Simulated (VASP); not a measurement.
# HfO2 (Fm-3m) in VASP: further runs

The runs below take HfO2 through single point, with PBE-based screened hybrid with 25 % exact exchange.

Program: VASP 6.6.1. These are calculated values, not measurements. Logs are shortened: lines on timing, memory, paths and dates and some standing lists are left out, and cuts for length are marked.

## 1. The cell of the first run

It takes space group Fm-3m (No. 225, cubic). The conventional cell has a = 5.115 Å, b = 5.115 Å, c = 5.115 Å, α = 90.00°, β = 90.00°, γ = 90.00°. Hf (site symmetry m-3m) has 8 O at 2.21 Å within 2.9 Å. Within 2.9 Å of O (site symmetry -43m) lie 4 Hf at 2.21 Å and 6 O at 2.56 Å.

## 2. Single point, PBE-based screened hybrid with 25 % exact exchange

POSCAR reads:

```
HfO2
1.0
    0.0000000000      2.5575000000      2.5575000000
    2.5575000000      0.0000000000      2.5575000000
    2.5575000000      2.5575000000      0.0000000000
Hf O
1 2
Direct
    0.0000000000      0.0000000000      0.0000000000
    0.7500000000      0.7500000000      0.7500000000
    0.2500000000      0.2500000000      0.2500000000
```

INCAR.step1 reads:

```
PREC = Accurate ; ENCUT = 520
EDIFF = 1E-5 ; ISMEAR = -1
SIGMA = 0.05 ; LREAL = F
LASPH = T ; NELM = 60
ALGO = Normal ; ISIF = 2
LWAVE = T ; NBANDS = 18
GGA = PE
```

INCAR.step2 reads:

```
PREC = Accurate ; ENCUT = 520
EDIFF = 1E-6 ; ISMEAR = -1
SIGMA = 0.05 ; LREAL = F
LASPH = T ; NELM = 60
ALGO = Normal ; ISIF = 2
LWAVE = F ; LCHARG = T
GGA = PE ; LHFCALC = T
AEXX = 0.25 ; HFSCREEN = 0.4
PRECFOCK = Normal ; LELF = T
LVHAR = T ; NBANDS = 18
ISTART = 1
```

KPOINTS reads:

```
regular mesh
0
Gamma
  5 5 5
```

Potentials or basis: VASP PAW PBE potentials, release 64 (Hf_pv, O).

The run is started by

```sh
$ cat potpaw_PBE.64/Hf_pv/POTCAR potpaw_PBE.64/O/POTCAR > POTCAR
$ cp INCAR.step1 INCAR
$ mpirun -np 1 vasp_std > vasp.out
$ cp INCAR.step2 INCAR
$ mpirun -np 1 vasp_std > vasp.out
```

OUTCAR:

```text
PREC = Accurate
   ENCUT = 520
   EDIFF = 1E-6
   ISMEAR = -1
   LREAL = F
   LASPH = T
   NELM = 60
   ISIF = 2
   GGA = PE
   LHFCALC = T
   AEXX = 0.25
   HFSCREEN = 0.4
   PRECFOCK = Normal
   ISTART = 1

 ion  position               nearest neighbor table
   1  0.000  0.000  0.000-   2 2.21   2 2.21   2 2.21   2 2.21   3 2.21   3 2.21   3 2.21   3 2.21

   2  0.750  0.750  0.750-   1 2.21   1 2.21   1 2.21   1 2.21
   3  0.250  0.250  0.250-   1 2.21   1 2.21   1 2.21   1 2.21

  LATTYP: Found a face centered cubic cell.
 ALAT       =     5.1150000000

  Lattice vectors:

 A1 = (   0.0000000000,   2.5575000000,   2.5575000000)
 A2 = (   2.5575000000,   0.0000000000,   2.5575000000)
 A3 = (   2.5575000000,   2.5575000000,   0.0000000000)

Analysis of symmetry for initial positions (statically):
=====================================================================
 Subroutine PRICEL returns:
 Original cell was already a primitive cell.

 Routine SETGRP: Setting up the symmetry group for a
 face centered cubic supercell.

 Subroutine GETGRP returns: Found 48 space group operations
 (whereof 48 operations were pure point group operations)
 out of a pool of 48 trial point group operations.

The static configuration has the point symmetry O_h .

Analysis of symmetry for dynamics (positions and initial velocities):
=====================================================================
 Subroutine PRICEL returns:
 Original cell was already a primitive cell.

 Routine SETGRP: Setting up the symmetry group for a
 face centered cubic supercell.

 Subroutine GETGRP returns: Found 48 space group operations
 (whereof 48 operations were pure point group operations)
 out of a pool of 48 trial point group operations.

The dynamic configuration has the point symmetry O_h .

 Subroutine INISYM returns: Found 48 space group operations
 (whereof 48 operations are pure point group operations),
 and found     1 'primitive' translations

----------------------------------------------------------------------------------------

                                     Primitive cell

  volume of cell :      33.4562

  direct lattice vectors                    reciprocal lattice vectors
     0.000000000  2.557500000  2.557500000    -0.195503421  0.195503421  0.195503421
     2.557500000  0.000000000  2.557500000     0.195503421 -0.195503421  0.195503421
     2.557500000  2.557500000  0.000000000     0.195503421  0.195503421 -0.195503421

  length of vectors
     3.616851186  3.616851186  3.616851186     0.338621859  0.338621859  0.338621859

  position of ions in fractional coordinates (direct lattice)
     0.000000000  0.000000000  0.000000000
     0.750000000  0.750000000  0.750000000
     0.250000000  0.250000000  0.250000000

  ion indices of the primitive-cell ions
   primitive index   ion index
                 1           1
                 2           2
                 3           3

----------------------------------------------------------------------------------------

 KPOINTS: regular mesh

Automatic generation of k-mesh.
 Grid dimensions read from file:
 generate k-points for:    5    5    5

 Generating k-lattice:

  Cartesian coordinates                     Fractional coordinates (reciprocal lattice)
    -0.039100684  0.039100684  0.039100684     0.200000000  0.000000000  0.000000000
     0.039100684 -0.039100684  0.039100684     0.000000000  0.200000000  0.000000000
     0.039100684  0.039100684 -0.039100684     0.000000000  0.000000000  0.200000000

  Length of vectors
     0.067724372  0.067724372  0.067724372

  Shift w.r.t. Gamma in fractional coordinates (k-lattice)
     0.000000000  0.000000000  0.000000000

 Subroutine IBZKPT returns following result:
 ===========================================

 Found     10 irreducible k-points:

 Following reciprocal coordinates:
            Coordinates               Weight
  0.000000  0.000000  0.000000      1.000000
  0.200000  0.000000  0.000000      8.000000
  0.400000  0.000000  0.000000      8.000000
  0.200000  0.200000  0.000000      6.000000
  0.400000  0.200000  0.000000     24.000000
 -0.400000  0.200000  0.000000     24.000000
 -0.200000  0.200000  0.000000     12.000000
  0.400000  0.400000  0.000000      6.000000
 -0.400000  0.400000  0.000000     12.000000
 -0.400000  0.400000  0.200000     24.000000
   k-points           NKPTS =     10   k-points in BZ     NKDIM =    125   number of bands    NBANDS=     18
   number of dos      NEDOS =    301   number of ions     NIONS =      3
   total plane-waves  NPLWV =  21952
   dimension x,y,z NGX =    28 NGY =   28 NGZ =   28
   dimension x,y,z NGXF=    56 NGYF=   56 NGZF=   56
   ions per type =               1   2
   NGX,Y,Z   is equivalent  to a cutoff of  12.87, 12.87, 12.87 a.u.
   NGXF,Y,Z  is equivalent  to a cutoff of  25.74, 25.74, 25.74 a.u.
 SYSTEM =  unknown system
   PREC   = accura    normal or accurate (medium, high low for compatibility)
   ISTART =      1    job   : 0-new  1-cont  2-samecut
   ICHARG =      0    charge: 1-file 2-atom 10-const
   ISPIN  =      1    spin polarized calculation?
   LNONCOLLINEAR =      F non collinear calculations
   LSORBIT =      F    spin-orbit coupling
   LASPH  =      T    aspherical Exc in radial PAW
   ENCUT  =  520.0 eV  38.22 Ry    6.18 a.u.   6.72  6.72  6.72*2*pi/ulx,y,z
   NELM   =     60;   NELMIN=  2; NELMDL=  0     # of ELM steps
   EDIFF  = 0.1E-05   stopping-criterion for ELM
   LREAL  =      F    real-space projection
   EDIFFG = 0.1E-04   stopping-criterion for IOM
   NSW    =      0    number of steps for IOM
   IBRION =     -1    ionic relax: 0-MD 1-quasi-New 2-CG
   NFREE  =      0    steps in history (QN), initial steepest desc. (CG)
   ISIF   =      2    stress and relaxation
   ISYM   =      3    0-nonsym 1-usesym 2-fastsym
   POTIM  = 0.5000    time-step for ionic-motion
   TEBEG  =    0.0;   TEEND  =   0.0 temperature during run
   PSTRESS=    0.0 pullay stress
   NELECT =      22.0000    total number of electrons
   NUPDOWN=      -1.0000    fix difference up-down
   EMIN   =  10.00;   EMAX   =-10.00  energy-range for DOS
   EFERMI =   0.00;   METHOD = LEGACY
   ISMEAR =    -1;   SIGMA  =   0.05  broadening in eV -4-tet -1-fermi 0-gaus
   EFERMI_NEDOS =   21; number of points for ismear=-14 and -15
   IALGO  =     38    algorithm
   IMIX   =      1    mixing-type and parameters
     AMIX     =   0.40;   BMIX     =  1.00
     AMIX_MAG =   1.60;   BMIX_MAG =  1.00
  volume/ion in A,a.u.               =      11.15        75.26
  Fermi-wavevector in a.u.,A,eV,Ry     =   1.423607  2.690227 27.574337  2.026657
  Thomas-Fermi vector in A             =   2.544186
   LORBIT       =      0    0 simple, 1 ext, 2 COOP (PROOUT), +10 PAW based schemes
   GGA     = PE    functional components
   LHFCALC =     T    Hartree Fock is set to
   PRECFOCK=normal    Normal, Fast or Accurate (Low or Medium for compatibility)
   ENCUT4O =  -1.0   cutoff for four orbital integrals eV
   NKREDX  =     1    reduce k-point grid by
   NKREDY  =     1    reduce k-point grid by
   NKREDZ  =     1    reduce k-point grid by
   AEXX    =    0.2500 exact exchange contribution
   HFSCREEN=    0.4000 screening length (either q_TF or 0.3 A-1)
   HFSCREENC=   0.4000 screening length for correlation (either q_TF or 0.3 A-1)
   ENCUTFOCK=  -1.0 apply spherical cutoff to Coloumb kernel
   IVDW    =     0    specifies the selected vdW correction
   LEPSILON=     F    determine dielectric tensor
   LRPA    =     F    only Hartree local field effects (RPA)
 non-spin polarized calculation
  energy-cutoff  :      520.00
  volume of cell :       33.46
 maximum number of plane-waves:       914
  NGX = 24; NGY = 24; NGZ = 24

 number of electron      21.9999993 magnetization

 Free energy of the ion-electron system (eV)
  ---------------------------------------------------
  ext. energy  EPLUGINS =         0.00000000
  ---------------------------------------------------
  free energy    TOTEN  =       -34.58910710 eV

  energy without entropy =      -34.58910710  energy(sigma->0) =      -34.58910710

 E-fermi :   4.2660     XC(G=0):  -9.8822

 val. band max:        3.0780158470   @ k =  -0.4000   0.4000   0.0000
 cond. band min:       8.1880512395   @ k =   0.0000   0.0000   0.0000
 fundamental gap:      5.1100353925
 Fermi energy:         4.2659664111

 k-point     1 :       0.0000    0.0000    0.0000
  band No.  band energies     occupation
      1     -27.9165      2.00000
      2     -27.9165      2.00000
      3     -27.9165      2.00000
      4     -16.8616      2.00000
      5     -13.8254      2.00000
      6      -2.2313      2.00000
[... 10 lines left out ...]
     17      14.7434      0.00000
     18      18.0981      0.00000

 k-point     2 :       0.2000    0.0000    0.0000
  band No.  band energies     occupation
      1     -28.0803      2.00000
      2     -27.9348      2.00000
      3     -27.9348      2.00000
      4     -16.3686      2.00000
      5     -14.1947      2.00000
      6      -1.8588      2.00000
[... 10 lines left out ...]
     17      14.1544      0.00000
     18      17.4366      0.00000

 k-point     3 :       0.4000    0.0000    0.0000
  band No.  band energies     occupation
      1     -28.3273      2.00000
      2     -27.9642      2.00000
      3     -27.9642      2.00000
      4     -15.6842      2.00000
      5     -14.5381      2.00000
      6      -1.2258      2.00000
[... 10 lines left out ...]
     17      13.7896      0.00000
     18      16.6400      0.00000

 k-point     4 :       0.2000    0.2000    0.0000
  band No.  band energies     occupation
      1     -28.0929      2.00000
      2     -27.9615      2.00000
      3     -27.9615      2.00000
      4     -16.1786      2.00000
      5     -14.3264      2.00000
      6      -1.8015      2.00000
[... 81 lines left out ...]
      4     -15.0011      2.00000
      5     -14.9406      2.00000
      6      -2.9023      2.00000
[... 10 lines left out ...]
     17      15.2838      0.00000
     18      18.0971      0.00000

 k-point     9 :      -0.4000    0.4000    0.0000
  band No.  band energies     occupation
      1     -28.3319      2.00000
      2     -28.1233      2.00000
      3     -28.0294      2.00000
      4     -15.0522      2.00000
      5     -14.7628      2.00000
      6      -2.9177      2.00000
[... 10 lines left out ...]
     17      17.3930      0.00000
     18      18.0970      0.00000

 k-point    10 :      -0.4000    0.4000    0.2000
  band No.  band energies     occupation
      1     -28.2736      2.00000
      2     -28.1500      2.00000
      3     -28.0259      2.00000
      4     -14.9829      2.00000
      5     -14.9062      2.00000
      6      -2.1471      2.00000
[... 10 lines left out ...]
     17      16.3067      0.00000
     18      18.1337      0.00000

------------------------ aborting loop because EDIFF is reached ----------------------------------------

  FORCE on cell =-STRESS in cart. coord.  units (eV):
  Direction    XX          YY          ZZ          XY          YZ          ZX
  --------------------------------------------------------------------------------------
  -------------------------------------------------------------------------------------
  Total       -2.6174882     -2.6174882     -2.6174882      0.0000000      0.0000000      0.0000000
  in kB     -125.3482814   -125.3482814   -125.3482814      0.0000000      0.0000000      0.0000000
  external PRESSURE =    -125.3482814 kB  Pullay stress =       0.0000000 kB

 VOLUME and BASIS-vectors are now :
 -----------------------------------------------------------------------------
  energy-cutoff  :      520.00
  volume of cell :       33.46
      direct lattice vectors                 reciprocal lattice vectors
     0.000000000  2.557500000  2.557500000    -0.195503421  0.195503421  0.195503421
     2.557500000  0.000000000  2.557500000     0.195503421 -0.195503421  0.195503421
     2.557500000  2.557500000  0.000000000     0.195503421  0.195503421 -0.195503421

 POSITION                                       TOTAL-FORCE (eV/Angst)
 -----------------------------------------------------------------------------------
      0.00000      0.00000      0.00000        -0.000000      0.000000      0.000000
      3.83625      3.83625      3.83625         0.000000     -0.000000      0.000000
      1.27875      1.27875      1.27875        -0.000000      0.000000     -0.000000
 -----------------------------------------------------------------------------------
    total drift:                                0.000004     -0.000009     -0.000001

  FREE ENERGIE OF THE ION-ELECTRON SYSTEM (eV)
  ---------------------------------------------------
  free  energy   TOTEN  =       -34.5891071026 eV

  energy  without entropy=      -34.5891071026  energy(sigma->0) =      -34.58910710
```

It took 39 min on 1 thread of AMD EPYC 7R43 (Zen 3), shared host; peak memory 0.24 GiB.

Results:

```yaml
Free_energy: -34.5891 eV
Pressure: -12.5 GPa
Band_gap_on_the_k_mesh: 5.11 eV (least direct gap 5.40 eV)
```

Caveat: the k points lie up to 0.43 Å⁻¹ apart; the PAW data sets were made with another functional, which shifts forces and pressure a little; spin-orbit coupling is left out, which moves the levels of the heavy elements; an odd mesh through Γ misses points on the zone boundary, where band edges can lie.

(Continued in part 2 of 2.)
